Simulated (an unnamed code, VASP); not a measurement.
SiO2 in VASP and in the unnamed code

Contents of POSCAR:

```
SiO2
1.0
    4.1854060871      0.0000000000      0.0000000000
    0.0000000000      4.1854060871      0.0000000000
    0.0000000000      0.0000000000      2.6687449852
Si O
2 4
Direct
    0.5000000000      0.5000000000      0.5374707964
    0.0000000000      0.0000000000      0.0374707964
    0.6938852015      0.6938852015      0.0000000000
    0.1938852015      0.8061147985      0.5000000000
    0.3061147985      0.3061147985      0.0000000000
    0.8061147985      0.1938852015      0.5000000000
```

Contents of INCAR.step1:

```
SYSTEM = SiO2
ALGO     = Normal         ! electronic algorithm
EDIFF    = 1E-4           ! SCF threshold, eV
ENCUT    = 520            ! plane-wave cutoff, eV
GGA      = PE             ! functional
ISMEAR   = 0              ! smearing method
LASPH    = .True.         ! aspherical terms in the spheres
LCHARG   = .False.        ! write CHGCAR
LREAL    = .False.        ! projectors in reciprocal space
LWAVE    = .True.         ! write WAVECAR
NBANDS   = 25             ! bands
NELM     = 60             ! most SCF steps
PREC     = Accurate       ! precision mode
SIGMA    = 0.05           ! smearing width, eV
```

Contents of INCAR.step2:

```
SYSTEM = SiO2
ALGO     = Normal         ! electronic algorithm
EDIFF    = 1E-6           ! SCF threshold, eV
ENCUT    = 520            ! plane-wave cutoff, eV
ISIF     = 2              ! what is computed and relaxed
ISMEAR   = 0              ! smearing method
ISTART   = 1            
LASPH    = .True.         ! aspherical terms in the spheres
LCHARG   = .False.        ! write CHGCAR
LMIXTAU  = .True.       
LREAL    = .False.        ! projectors in reciprocal space
LWAVE    = .False.        ! write WAVECAR
METAGGA  = R2SCAN         ! meta-GGA
NBANDS   = 25             ! bands
NELM     = 60             ! most SCF steps
PREC     = Accurate       ! precision mode
SIGMA    = 0.05           ! smearing width, eV
```

KPOINTS

```
k-points
0
Gamma
  6 6 8
  0 0 0
```

Input for the unnamed code:

```yaml
crystal:
  lattice:
    - [4.1854060871, 0.0, 0.0]
    - [0.0, 4.1854060871, 0.0]
    - [0.0, 0.0, 2.6687449852]
  atoms:
    - { symbol: Si, position: [0.5, 0.5, 0.5374707964] }
    - { symbol: Si, position: [0.0, 0.0, 0.0374707964] }
    - { symbol: O, position: [0.6938852015, 0.6938852015, 0.0] }
    - { symbol: O, position: [0.1938852015, 0.8061147985, 0.5] }
    - { symbol: O, position: [0.3061147985, 0.3061147985, 0.0] }
    - { symbol: O, position: [0.8061147985, 0.1938852015, 0.5] }
basis:
  ecutwfc: 500
kpoints:
  mp_grid: { grid: [6, 6, 8] }
hamiltonian:
  xc: r2scan
scf:
  occupations: { method: gaussian, width: 0.05 }
output:
  forces: true
  stress: true
  eigenvalues: true
```

Change from the starting cell: all Si atoms moved -0.100 Å, as atom 1 towards its neighbour atom 1 (Si) at 2.669 Å.

Alike in both runs: task single point; functional r2SCAN; k mesh 6 × 6 × 8; occupations gaussian, width 0.05 eV; no spin polarisation.

```csv
,VASP,unnamed code
version,VASP 6.6.1,unnamed code
potentials or method,"VASP PAW PBE potentials, release 64 (Si, O)","scalar-relativistic, plane waves, PAW"
plane-wave cutoff (eV),520,500
valence electrons in the cell,32,32
```

The unnamed code gave:

| Item | Value |
| --- | --- |
| gap on the k mesh at the Fermi level (eV) | 6.44 |
| least direct gap on the mesh (eV) | 6.44 |
| pressure (GPa) | 2.8 |
| traceless stress, the component that is largest in VASP (GPa) | 1.10 |
| rms of the force components (eV/Å) | 0.987 |

**Question.** Estimate VASP's values.

**Answer.** gap on the k mesh at the Fermi level (eV): 6.43; least direct gap on the mesh (eV): 6.43; pressure (GPa): 3.2; traceless stress, the component that is largest in VASP (GPa): 1.73; rms of the force components (eV/Å): 1.011.

VASP's potentials were made for PBE, not for r2SCAN. Atom by atom the forces differ by 0.026 eV/Å (rms over components).

Cost of the runs:

- unnamed code: 5.4 s of wall time on 1 thread of an Intel Xeon 6975P-C (Granite Rapids), started by `dft run input.yaml --threads 1 --pin off --max-ram 2560MiB --backend cpu --events-out ev --progress --plain --runs-dir out`.

Each run was timed once on a host shared with other jobs, which can slow it. A run may also have computed things that aren't shown. The unnamed code was a development build. These times show the scale of the cost.
